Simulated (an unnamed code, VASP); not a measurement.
Two plane-wave programs on BaTe

File INCAR:

```
  PREC = Accurate
  ENCUT = 520
  EDIFF = 1E-7
  ISMEAR = 0
  SIGMA = 0.05
  LREAL = False
  LASPH = True
  NELM = 80
  ALGO = Normal
  ISIF = 2
  LWAVE = False
  LCHARG = True
  GGA = PE
  LELF = True
  LVHAR = True
  NBANDS = 24
```

Contents of KPOINTS:

```
Automatic mesh
0
Gamma
  8 8 6
```

POSCAR

```
BaTe
1.0
    4.8803367061     -0.0175359618      0.0479461529
   -2.4553549415      4.2358397924     -0.0423302611
    0.0850399868     -0.0375962790      8.5847525834
Ba Te
2 2
Direct
    0.3297611160      0.6587022932      0.2515302064
    0.6694171561      0.3363280102      0.7489063270
    0.0000233815      0.0015553075     -0.0018247887
    0.0007983465      0.0034143892      0.5013882554
```

Input for the unnamed code:

```yaml
crystal:
  lattice:
    - [4.8803367061, -0.0175359618, 0.0479461529]
    - [-2.4553549415, 4.2358397924, -0.0423302611]
    - [0.0850399868, -0.037596279, 8.5847525834]
  atoms:
    - { symbol: Ba, position: [0.329761116, 0.6587022932, 0.2515302064] }
    - { symbol: Ba, position: [0.6694171561, 0.3363280102, 0.748906327] }
    - { symbol: Te, position: [2.33815e-05, 0.0015553075, -0.0018247887] }
    - { symbol: Te, position: [0.0007983465, 0.0034143892, 0.5013882554] }
basis:
  ecutwfc: 420
  ecutrho_ratio: 4
kpoints:
  mp_grid: { grid: [8, 8, 6] }
hamiltonian:
  xc: pbe
scf:
  occupations: { method: gaussian, width: 0.05 }
output:
  forces: true
  stress: true
  eigenvalues: true
```

Change from the starting cell: all atoms moved at random (sigma 0.03 Å), cell strained at random (1 %).

Alike in both runs: task single point; functional PBE; k mesh 8 × 8 × 6; occupations gaussian, width 0.05 eV; no spin polarisation.

```csv
,VASP,unnamed code
version,VASP 6.6.1,unnamed code
potentials or method,"VASP PAW PBE potentials, release 64 (Ba_sv, Te)","scalar-relativistic, plane waves, PAW"
plane-wave cutoff (eV),520,420
valence electrons in the cell,32,52
```

```csv
,VASP,unnamed code,unnamed code less VASP
gap on the k mesh at the Fermi level (eV),1.28,1.34,+0.059
least direct gap on the mesh (eV),1.60,1.65,+0.046
pressure (GPa),0.1,-0.2,-0.31
"traceless stress, the component that is largest in VASP (GPa)",-0.31,-0.30,+0.016
rms of the force components (eV/Å),0.053,0.051,-0.0019
```

Atom by atom the forces differ by 0.002 eV/Å (rms over components). The functional is the same, so the differences come from potentials, cutoffs and numerics. VASP's potentials hold 32 valence electrons a cell and the unnamed code's 52, so a difference there can come from the potentials and not from the codes.

Neither program's run includes spin-orbit coupling.

How long it took:

|  | unnamed code | VASP |
| --- | --- | --- |
| wall time | 51 s | not given |
| run on | 2 threads | 1 core |
| processor | Arm Neoverse V1 | Intel Xeon 8259CL |
| launch command | `dft run input.yaml --threads 2 --pin off --max-ram 2662MiB --backend cpu --events-out ev --progress --plain --runs-dir out` | `mpirun -np 1 vasp_std > vasp.out` |

Each time is that of a single run on a host shared with other jobs, which can slow it. A run may also have computed things that aren't shown. The unnamed code was a development build. These times show the scale of the cost.
